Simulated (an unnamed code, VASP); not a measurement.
**One calculation of BaTiO3, two programs**

File INCAR:

```
ALGO     = Normal         # electronic algorithm
EDIFF    = 1E-6           # SCF threshold, eV
ENCUT    = 520            # plane-wave cutoff, eV
GGA      = PE             # functional
ISIF     = 2              # what is computed and relaxed
ISMEAR   = 0              # smearing method
LASPH    = True           # aspherical terms in the spheres
LCHARG   = True           # write CHGCAR
LELF     = True           # ELF
LREAL    = Auto         
LVHAR    = True         
LWAVE    = False          # write WAVECAR
NBANDS   = 73             # bands
NELM     = 80             # most SCF steps
PREC     = Accurate       # precision mode
SIGMA    = 0.05           # smearing width, eV
```

File KPOINTS:

```
k-points
0
Gamma
  6 6 2
```

File POSCAR:

```
BaTiO3
1.0
    2.8630706609     -1.6529946168     -2.3563003513
    0.0000000000      3.3059892335     -2.3563003513
    9.4481331809      4.4630854653      6.3620109486
Ba Ti O
3 3 9
Direct
    0.7694000317      0.9950454834      0.7521515055
    0.9694000317      0.9950454834      0.0854848389
    0.8694000317      0.9950454834      0.4188181722
    0.2037437323      0.4808124839      0.9235625054
    0.4037437323      0.4808124839      0.2568958387
    0.3037437323      0.4808124839      0.5902291720
    0.2376167661      0.0222297307      0.9132979497
    0.4376167661      0.0222297307      0.2466312830
    0.3376167661      0.0222297307      0.5799646163
   -0.2517596542      0.5116061510      0.9132979497
   -0.0517596542      0.5116061510      0.2466312830
   -0.1517596542      0.5116061510      0.5799646163
    0.4886791241      0.5116061510      0.0764234231
    0.3886791241      0.5116061510      0.4097567564
    0.2886791241      0.5116061510      0.7430900898
```

Input for the unnamed code:

```yaml
crystal:
  lattice:
    - [2.8630706609, -1.6529946168, -2.3563003513]
    - [0.0, 3.3059892335, -2.3563003513]
    - [9.4481331809, 4.4630854653, 6.3620109486]
  atoms:
    - { symbol: Ba, position: [0.7694000317, 0.9950454834, 0.7521515055] }
    - { symbol: Ba, position: [0.9694000317, 0.9950454834, 0.0854848389] }
    - { symbol: Ba, position: [0.8694000317, 0.9950454834, 0.4188181722] }
    - { symbol: Ti, position: [0.2037437323, 0.4808124839, 0.9235625054] }
    - { symbol: Ti, position: [0.4037437323, 0.4808124839, 0.2568958387] }
    - { symbol: Ti, position: [0.3037437323, 0.4808124839, 0.590229172] }
    - { symbol: O, position: [0.2376167661, 0.0222297307, 0.9132979497] }
    - { symbol: O, position: [0.4376167661, 0.0222297307, 0.246631283] }
    - { symbol: O, position: [0.3376167661, 0.0222297307, 0.5799646163] }
    - { symbol: O, position: [-0.2517596542, 0.511606151, 0.9132979497] }
    - { symbol: O, position: [-0.0517596542, 0.511606151, 0.246631283] }
    - { symbol: O, position: [-0.1517596542, 0.511606151, 0.5799646163] }
    - { symbol: O, position: [0.4886791241, 0.511606151, 0.0764234231] }
    - { symbol: O, position: [0.3886791241, 0.511606151, 0.4097567564] }
    - { symbol: O, position: [0.2886791241, 0.511606151, 0.7430900898] }
basis:
  ecutwfc: 420
kpoints:
  mp_grid: { grid: [6, 6, 2] }
hamiltonian:
  xc: pbe
scf:
  occupations: { method: gaussian, width: 0.05 }
output:
  forces: true
  stress: true
  eigenvalues: true
```

Alike in both runs: task single point; functional PBE; k mesh 6 × 6 × 2; occupations gaussian, width 0.05 eV; no spin polarisation.

|  | VASP | unnamed code |
| --- | --- | --- |
| version | VASP 6.6.1 | unnamed code |
| potentials or method | VASP PAW PBE potentials, release 64 (Ba_sv, Ti_sv, O) | scalar-relativistic, plane waves, PAW |
| plane-wave cutoff (eV) | 520 | 420 |
| valence electrons in the cell | 120 | 120 |

|  | VASP | unnamed code | unnamed code less VASP |
| --- | --- | --- | --- |
| gap on the k mesh at the Fermi level (eV) | 0.73 | 0.73 | -0.001 |
| least direct gap on the mesh (eV) | 0.85 | 0.86 | +0.004 |
| pressure (GPa) | 3.6 | 1.8 | -1.86 |
| traceless stress, the component that is largest in VASP (GPa) | -9.05 | -8.82 | +0.235 |
| rms of the force components (eV/Å) | 1.261 | 1.190 | -0.0713 |

Atom by atom the forces differ by 0.103 eV/Å (rms over components).

Spin-orbit coupling is off throughout.

Time and hardware:

|  | unnamed code | VASP |
| --- | --- | --- |
| wall time | 33 s | not given |
| run on | 2 threads | 1 core |
| processor | Arm Neoverse V1 | Intel Xeon 6975P-C (Granite Rapids) |
| launch command | `dft run input.yaml --threads 2 --pin off --max-ram 5120MiB --backend cpu --events-out ev --progress --plain --runs-dir out` | `mpirun -np 1 vasp_std > vasp.out` |

Each time is that of a single run on a shared host, so it is rough. A time includes anything else that the run computed. The unnamed code was a development build. These times show the scale of the cost.
